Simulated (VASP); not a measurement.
Input of a VASP 6.6.1 run:

The input INCAR:

```
SYSTEM = TiB2
PREC     = Accurate       ! precision mode
ENCUT    = 500            ! plane-wave cutoff, eV
EDIFF    = 1E-6           ! SCF threshold, eV
ISMEAR   = 0              ! smearing method
SIGMA    = 0.1            ! smearing width, eV
LREAL    = .FALSE.        ! projectors in reciprocal space
LASPH    = .TRUE.         ! aspherical terms in the spheres
NELM     = 120            ! most SCF steps
ALGO     = Normal         ! electronic algorithm
ISIF     = 2              ! what is computed and relaxed
LWAVE    = .FALSE.        ! write WAVECAR
LCHARG   = .FALSE.        ! write CHGCAR
GGA      = PE             ! functional
NBANDS   = 16             ! bands
GGA_COMPAT= .FALSE.
```

The input KPOINTS:

```
Automatic mesh
0
G
  9 9 6
  0 0 0
```

Contents of POSCAR:

```
TiB2
1.0
    3.0292000000      0.0000000000      0.0000000000
   -1.5146000000      2.6233641531      0.0000000000
    0.0000000000      0.0000000000      3.2284000000
Ti B
1 2
Direct
    0.0000000000      0.0000000000      0.0000000000
    0.3333333333      0.6666666667      0.5000000000
    0.6666666667      0.3333333333      0.5000000000
```

Potentials or basis: VASP PAW PBE potentials, release 64 (Ti_sv, B).

The run is started by

```sh
$ cat potpaw_PBE.64/Ti_sv/POTCAR potpaw_PBE.64/B/POTCAR > POTCAR
$ mpirun -np 1 vasp_std > vasp.out
```

**Question.** Estimate the pressure.

**Answer.** 0.4 GPa.

**Question.** Predict the band gap on the k mesh.

**Answer.** Zero (bands 9 and 10 overlap by 0.36 eV).

Stress tensor (GPa, compression positive):
```
 0.94  0.00  0.00
 0.00  0.94  0.00
 0.00  0.00 -0.54
```

The PBE single point behind this (3 atoms in its input) took 23 s on one MPI rank of Intel Xeon 8481C. The host was shared with other jobs, which can slow a run.
